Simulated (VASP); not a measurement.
# TiSi4Ni3 (Pmm2) in VASP: relaxation of cell and atoms with PBE

Aim: the relaxation of cell and atoms of TiSi4Ni3 with PBE.

All numbers are computed with VASP 6.6.1; they aren't measurements. Logs are shortened: lines on timing, memory, paths and dates and some standing lists are left out, and cuts for length are marked.

## 1. The cell of the first run

Symmetry: Pmm2, No. 25, orthorhombic system. Conventional cell: a = 3.733 Å, b = 5.800 Å, c = 4.757 Å, α = 90.00°, β = 90.00°, γ = 90.00°. Ti (site symmetry mm2) has 8 Si at 2.59 to 2.85 Å and 6 Ni at 2.92 to 3.13 Å within 3.4 Å. Si (site symmetry m) has 5 Ni at 2.34 to 2.40 Å and 2 Ti at 2.66 to 2.85 Å and 4 Si at 2.71 to 3.02 Å within 3.1 Å. Within 3.1 Å of Si (site symmetry m) lie 5 Ni at 2.38 to 2.95 Å and 3 Si at 2.39 to 2.71 Å and 2 Ti at 2.59 Å. Within 3.2 Å of Ni (site symmetry mm2) lie 6 Si at 2.34 to 2.41 Å and 4 Ti at 2.92 to 3.13 Å and 2 Ni at 2.92 Å. Ni (site symmetry mm2) has 8 Si at 2.38 to 2.95 Å and 4 Ni at 2.53 to 2.92 Å within 3.1 Å. Within 3.1 Å of Ni (site symmetry mm2) lie 6 Si at 2.37 to 2.43 Å and 2 Ni at 2.53 Å and 2 Ti at 2.93 Å.

## 2. Relaxation of cell and atoms, PBE

File INCAR:

```
SYSTEM = TiSi4Ni3
ALGO = Normal
EDIFF = 1E-6
EDIFFG = -0.01
ENCUT = 600
GGA = PE
IBRION = 2
ISIF = 3
ISMEAR = 0
LASPH = .True.
LCHARG = .False.
LREAL = .False.
LWAVE = .False.
NELM = 100
NSW = 100
PREC = Accurate
SIGMA = 0.1
```

File KPOINTS:

```
k-points
0
Gamma
  10 8 8
  0 0 0
```

File POSCAR:

```
TiSi4Ni3
1.0
    3.7327352162      0.0000000000      0.0000000000
    0.0000000000      5.8002521240      0.0000000000
    0.0000000000      0.0000000000      4.7568070900
Ti Si Ni
1 4 3
Direct
    0.0000000000      0.5000000000      0.0256698539
    0.0000000000      0.7399584615      0.5480242852
    0.0000000000      0.2600415385      0.5480242852
    0.5000000000      0.2061979523      0.1405210826
    0.5000000000      0.7938020477      0.1405210826
    0.5000000000      0.5000000000      0.4980785373
    0.5000000000      0.0000000000      0.5736892129
    0.0000000000      0.0000000000      0.9314716602
```

Potentials or basis: VASP PAW PBE potentials, release 64 (Ti_sv, Si, Ni).

The run is started by

```
$ cat potpaw_PBE.64/Ti_sv/POTCAR potpaw_PBE.64/Si/POTCAR potpaw_PBE.64/Ni/POTCAR > POTCAR
$ mpirun -np 1 vasp_std > vasp.out
```

OUTCAR:

```text
SYSTEM = TiSi4Ni3
   EDIFF = 1E-6
   EDIFFG = -0.01
   ENCUT = 600
   GGA = PE
   IBRION = 2
   ISIF = 3
   ISMEAR = 0
   LASPH = .True.
   LREAL = .False.
   NELM = 100
   NSW = 100
   PREC = Accurate

 ion  position               nearest neighbor table
   1  0.000  0.500  0.026-   4 2.59   5 2.59   4 2.59   5 2.59   2 2.66   3 2.66   2 2.85   3 2.85
                             6 2.92   6 2.92   8 2.93   8 2.93
   2  0.000  0.740  0.548-   6 2.34   6 2.34   8 2.37   7 2.40   7 2.40   1 2.66   5 2.71   5 2.71
                             3 2.78   1 2.85   3 3.02
   3  0.000  0.260  0.548-   6 2.34   6 2.34   8 2.37   7 2.40   7 2.40   1 2.66   4 2.71   4 2.71
                             2 2.78   1 2.85   2 3.02
   4  0.500  0.206  0.141-   7 2.38   5 2.39   6 2.41   8 2.43   8 2.43   1 2.59   1 2.59   3 2.71
                             3 2.71   7 2.95
   5  0.500  0.794  0.141-   7 2.38   4 2.39   6 2.41   8 2.43   8 2.43   1 2.59   1 2.59   2 2.71
                             2 2.71   7 2.95
   6  0.500  0.500  0.498-   2 2.34   3 2.34   2 2.34   3 2.34   4 2.41   5 2.41   1 2.92   1 2.92
                             7 2.92   7 2.92
   7  0.500  0.000  0.574-   4 2.38   5 2.38   2 2.40   3 2.40   2 2.40   3 2.40   8 2.53   8 2.53
                             6 2.92   6 2.92   4 2.95   5 2.95
   8  0.000  0.000  0.931-   2 2.37   3 2.37   4 2.43   5 2.43   4 2.43   5 2.43   7 2.53   7 2.53
                             1 2.93   1 2.93

  LATTYP: Found a simple orthorhombic cell.
 ALAT       =     3.7327352162
 B/A-ratio  =     1.2743489196
 C/A-ratio  =     1.5538879101

  Lattice vectors:

 A1 = (  -3.7327352162,   0.0000000000,   0.0000000000)
 A2 = (   0.0000000000,   0.0000000000,   4.7568070900)
 A3 = (   0.0000000000,   5.8002521240,   0.0000000000)

Analysis of symmetry for initial positions (statically):
=====================================================================
 Subroutine PRICEL returns:
 Original cell was already a primitive cell.

 Routine SETGRP: Setting up the symmetry group for a
 simple orthorhombic supercell.

 Subroutine GETGRP returns: Found  4 space group operations
 (whereof  4 operations were pure point group operations)
 out of a pool of  8 trial point group operations.

The static configuration has the point symmetry C_2v.

Analysis of symmetry for dynamics (positions and initial velocities):
=====================================================================
 Subroutine PRICEL returns:
 Original cell was already a primitive cell.

 Routine SETGRP: Setting up the symmetry group for a
 simple orthorhombic supercell.

 Subroutine GETGRP returns: Found  4 space group operations
 (whereof  4 operations were pure point group operations)
 out of a pool of  8 trial point group operations.

The dynamic configuration has the point symmetry C_2v.

 Subroutine INISYM returns: Found  4 space group operations
 (whereof  4 operations are pure point group operations),
 and found     1 'primitive' translations

----------------------------------------------------------------------------------------

                                     Primitive cell

  volume of cell :     102.9887

  direct lattice vectors                    reciprocal lattice vectors
     3.732735216  0.000000000  0.000000000     0.267900063  0.000000000  0.000000000
     0.000000000  5.800252124  0.000000000     0.000000000  0.172406299  0.000000000
     0.000000000  0.000000000  4.756807090     0.000000000  0.000000000  0.210225048

  length of vectors
     3.732735216  5.800252124  4.756807090     0.267900063  0.172406299  0.210225048

  position of ions in fractional coordinates (direct lattice)
     0.000000000  0.500000000  0.025669854
     0.000000000  0.739958462  0.548024285
     0.000000000  0.260041538  0.548024285
     0.500000000  0.206197952  0.140521083
     0.500000000  0.793802048  0.140521083
     0.500000000  0.500000000  0.498078537
     0.500000000  0.000000000  0.573689213
     0.000000000  0.000000000  0.931471660

  ion indices of the primitive-cell ions
   primitive index   ion index
                 1           1
                 2           2
                 3           3
                 4           4
                 5           5
                 6           6
                 7           7
                 8           8

[... 27 lines left out ...]
            Coordinates               Weight
  0.000000  0.000000  0.000000      1.000000
  0.100000  0.000000  0.000000      2.000000
  0.200000  0.000000  0.000000      2.000000
  0.300000  0.000000  0.000000      2.000000
  0.400000  0.000000  0.000000      2.000000
  0.500000  0.000000  0.000000      1.000000
[... 16 lines left out ...]
  0.400000  0.375000  0.000000      4.000000
  0.500000  0.375000  0.000000      2.000000
 [... further k-points ...]
   k-points           NKPTS =    150   k-points in BZ     NKDIM =    150   number of bands    NBANDS=     34
   number of dos      NEDOS =    301   number of ions     NIONS =      8
   total plane-waves  NPLWV =  57600
   dimension x,y,z NGX =    30 NGY =   48 NGZ =   40
   dimension x,y,z NGXF=    60 NGYF=   96 NGZF=   80
   ions per type =               1   4   3
   NGX,Y,Z   is equivalent  to a cutoff of  13.36, 13.76, 13.98 a.u.
   NGXF,Y,Z  is equivalent  to a cutoff of  26.72, 27.52, 27.96 a.u.
 SYSTEM =  TiSi4Ni3
   PREC   = accura    normal or accurate (medium, high low for compatibility)
   ISTART =      0    job   : 0-new  1-cont  2-samecut
   ICHARG =      2    charge: 1-file 2-atom 10-const
   ISPIN  =      1    spin polarized calculation?
   LNONCOLLINEAR =      F non collinear calculations
   LSORBIT =      F    spin-orbit coupling
   LASPH  =      T    aspherical Exc in radial PAW
   ENCUT  =  600.0 eV  44.10 Ry    6.64 a.u.   7.46 11.58  9.50*2*pi/ulx,y,z
   NELM   =    100;   NELMIN=  2; NELMDL= -5     # of ELM steps
   EDIFF  = 0.1E-05   stopping-criterion for ELM
   LREAL  =      F    real-space projection
   EDIFFG = -.1E-01   stopping-criterion for IOM
   NSW    =    100    number of steps for IOM
   IBRION =      2    ionic relax: 0-MD 1-quasi-New 2-CG
   NFREE  =      1    steps in history (QN), initial steepest desc. (CG)
   ISIF   =      3    stress and relaxation
   ISYM   =      2    0-nonsym 1-usesym 2-fastsym
   POTIM  = 0.5000    time-step for ionic-motion
   TEBEG  =    0.0;   TEEND  =   0.0 temperature during run
   PSTRESS=    0.0 pullay stress
   NELECT =      58.0000    total number of electrons
   NUPDOWN=      -1.0000    fix difference up-down
   EMIN   =  10.00;   EMAX   =-10.00  energy-range for DOS
   EFERMI =   0.00;   METHOD = LEGACY
   ISMEAR =     0;   SIGMA  =   0.10  broadening in eV -4-tet -1-fermi 0-gaus
   EFERMI_NEDOS =   21; number of points for ismear=-14 and -15
   IALGO  =     38    algorithm
   IMIX   =      4    mixing-type and parameters
     AMIX     =   0.40;   BMIX     =  1.00
     AMIX_MAG =   1.60;   BMIX_MAG =  1.00
  volume/ion in A,a.u.               =      12.87        86.88
  Fermi-wavevector in a.u.,A,eV,Ry     =   1.351930  2.554778 24.867579  1.827715
  Thomas-Fermi vector in A             =   2.479311
   LORBIT       =      0    0 simple, 1 ext, 2 COOP (PROOUT), +10 PAW based schemes
   GGA     = PE    functional components
   LHFCALC =     F    Hartree Fock is set to
   AEXX    =    0.0000 exact exchange contribution
   IVDW    =     0    specifies the selected vdW correction
   LEPSILON=     F    determine dielectric tensor
   LRPA    =     F    only Hartree local field effects (RPA)
 conjugate gradient relaxation of ions
 non-spin polarized calculation
 Gauss-broadening in eV      SIGMA  =   0.10
  energy-cutoff  :      600.00
  volume of cell :      102.99
 maximum number of plane-waves:      3472
 NGX is ok and might be reduce to    30

--------------------------------------- Ionic step        1  -------------------------------------------

 number of electron      57.9999996 magnetization

 Free energy of the ion-electron system (eV)
  ---------------------------------------------------
  ext. energy  EPLUGINS =         0.00000000
  ---------------------------------------------------
  free energy    TOTEN  =       -49.02084703 eV

  energy without entropy =      -49.00638864  energy(sigma->0) =      -49.01361784

------------------------ aborting loop because EDIFF is reached ----------------------------------------

  FORCE on cell =-STRESS in cart. coord.  units (eV):
  Direction    XX          YY          ZZ          XY          YZ          ZX
  --------------------------------------------------------------------------------------
  -------------------------------------------------------------------------------------
  Total       -0.1999802      0.1322723     -0.0305296      0.0000000      0.0000000      0.0000000
  in kB       -3.1110570      2.0577377     -0.4749444      0.0000000      0.0000000      0.0000000
  external PRESSURE =      -0.5094212 kB  Pullay stress =       0.0000000 kB
[... 107 lines left out ...]
  FREE ENERGIE OF THE ION-ELECTRON SYSTEM (eV)
  ---------------------------------------------------
  free  energy   TOTEN  =       -49.0222989867 eV

  energy  without entropy=      -49.0080549992  energy(sigma->0) =      -49.01517699

[... ionic steps 4 to 10 ...]

--------------------------------------- Ionic step       11  -------------------------------------------

 number of electron      57.9999995 magnetization

------------------------ aborting loop because EDIFF is reached ----------------------------------------
[... 79 lines left out ...]
--------------------------------------- Ionic step       13  -------------------------------------------

 number of electron      57.9999996 magnetization

 Free energy of the ion-electron system (eV)
  ---------------------------------------------------
  ext. energy  EPLUGINS =         0.00000000
  ---------------------------------------------------
  free energy    TOTEN  =       -49.02291196 eV

  energy without entropy =      -49.00864867  energy(sigma->0) =      -49.01578031

 E-fermi :  10.1778     XC(G=0): -12.0217

 val. band max:       10.1746659775   @ k =   0.1000   0.0000   0.1250
 cond. band min:      10.1860640261   @ k =   0.5000   0.2500   0.0000
 fundamental gap:      0.0113980486
 Fermi energy:        10.1778163810

 k-point     1 :       0.0000    0.0000    0.0000
  band No.  band energies     occupation
      1     -46.5023      2.00000
      2     -22.8651      2.00000
      3     -22.8168      2.00000
      4     -22.7316      2.00000
      5      -2.5935      2.00000
      6       0.9995      2.00000
[... 877 lines left out ...]
     33      11.6429      0.00000
     34      11.9535      0.00000

 [... further k-points ...]

------------------------ aborting loop because EDIFF is reached ----------------------------------------

  FORCE on cell =-STRESS in cart. coord.  units (eV):
  Direction    XX          YY          ZZ          XY          YZ          ZX
  --------------------------------------------------------------------------------------
  -------------------------------------------------------------------------------------
  Total        0.0469657      0.0225294      0.0501613      0.0000000      0.0000000      0.0000000
  in kB        0.7314150      0.3508589      0.7811814      0.0000000      0.0000000      0.0000000
  external PRESSURE =       0.6211518 kB  Pullay stress =       0.0000000 kB
[... 23 lines left out ...]
  FREE ENERGIE OF THE ION-ELECTRON SYSTEM (eV)
  ---------------------------------------------------
  free  energy   TOTEN  =       -49.0229119593 eV

  energy  without entropy=      -49.0086486694  energy(sigma->0) =      -49.01578031

 reached required accuracy - stopping structural energy minimisation
```

Run time: 40 min. Hardware: 1 thread of Intel Xeon 6975P-C (Granite Rapids), shared host; peak memory 0.68 GiB.

Results:

```
Free energy                           : -49.0229 eV
Relaxed volume                        : 12.86 Å³/atom
Relaxed cell                          : a = 3.730 Å, b = 5.809 Å, c = 4.749 Å, α = 90.00°, β = 90.00°, γ = 90.00°
Space group after relaxing (to 0.1 Å) : Pmm2 (No. 25)
Energy gained by relaxing             : 0.3 meV/atom
Ionic steps                           : 13
Pressure after relaxing               : 0.1 GPa
Largest force after relaxing          : 0.006 eV/Å
Band gap on the k mesh                : zero (bands 29 and 30 overlap by 1.29 eV)
```

Forces on the atoms (eV/Å):
```
Ti   0.000  0.000  0.002
Si   0.000  0.005 -0.001
Si   0.000 -0.005 -0.001
Si   0.000 -0.001 -0.002
Si   0.000  0.001 -0.002
Ni   0.000  0.000  0.006
Ni   0.000  0.000 -0.003
Ni   0.000  0.000  0.001
```

The path:
```
step  energy change (eV)  largest force (eV/Å)  pressure (GPa)  volume (Å³)
   1              0.0000                0.0870           -0.05       102.99
   2             -0.0013                0.0602           -0.01       102.93
   3             -0.0015                0.0462            0.06       102.89
   4             -0.0015                0.0474            0.08       102.89
   5             -0.0018                0.0253           -0.04       102.97
   6             -0.0019                0.0229           -0.17       103.03
   7             -0.0020                0.0236            0.09       102.84
   8             -0.0020                0.0189            0.08       102.88
   9             -0.0020                0.0166            0.01       102.91
  10             -0.0020                0.0172           -0.01       102.90
  11             -0.0020                0.0180           -0.01       102.89
  12             -0.0020                0.0186            0.00       102.89
  13             -0.0021                0.0055            0.06       102.88
```

Final structure:
```
CELL_PARAMETERS angstrom
3.72971 0.00000 0.00000
0.00000 5.80863 0.00000
0.00000 0.00000 4.74875
ATOMIC_POSITIONS crystal
Ti 0.00000 0.50000 0.02751
Si 0.00000 0.73864 0.54775
Si 0.00000 0.26136 0.54775
Si 0.50000 0.20658 0.13920
Si 0.50000 0.79342 0.13920
Ni 0.50000 0.50000 0.50132
Ni 0.50000 0.00000 0.57264
Ni 0.00000 0.00000 0.93062
```

Levels at points of the mesh, in eV from the Fermi level:
```
           k point  band 25  band 26  band 27  band 28  band 29  band 30  band 31  band 32  band 33  band 34
(0.00, 0.00, 0.00)    -1.33    -1.17    -0.46    -0.39    -0.09     0.10     1.33     1.67     2.20     2.57
(0.50, 0.00, 0.00)    -1.39    -1.20    -1.08    -0.92    -0.86    -0.57     0.32     1.45     1.67     2.06
(0.00, 0.50, 0.00)    -1.31    -1.29    -1.00    -0.74    -0.20     0.82     0.94     1.24     1.47     1.92
(0.50, 0.50, 0.00)    -1.64    -1.45    -1.24    -0.75    -0.22     0.07     0.28     0.97     1.73     1.85
(0.00, 0.00, 0.50)    -1.45    -1.25    -1.01    -0.15     0.72     0.84     0.85     1.85     2.30     2.70
(0.50, 0.00, 0.50)    -1.91    -1.43    -1.37    -1.01    -0.76    -0.28     0.21     1.97     2.05     2.72
(0.00, 0.50, 0.50)    -1.18    -0.88    -0.78    -0.71     0.56     0.84     1.19     1.38     2.02     2.62
(0.50, 0.50, 0.50)    -1.82    -1.50    -1.38    -1.08     0.13     0.42     1.43     1.70     2.05     3.01
```

Spin polarisation is off, so any magnetic state and its effect on volume and gap are missing.
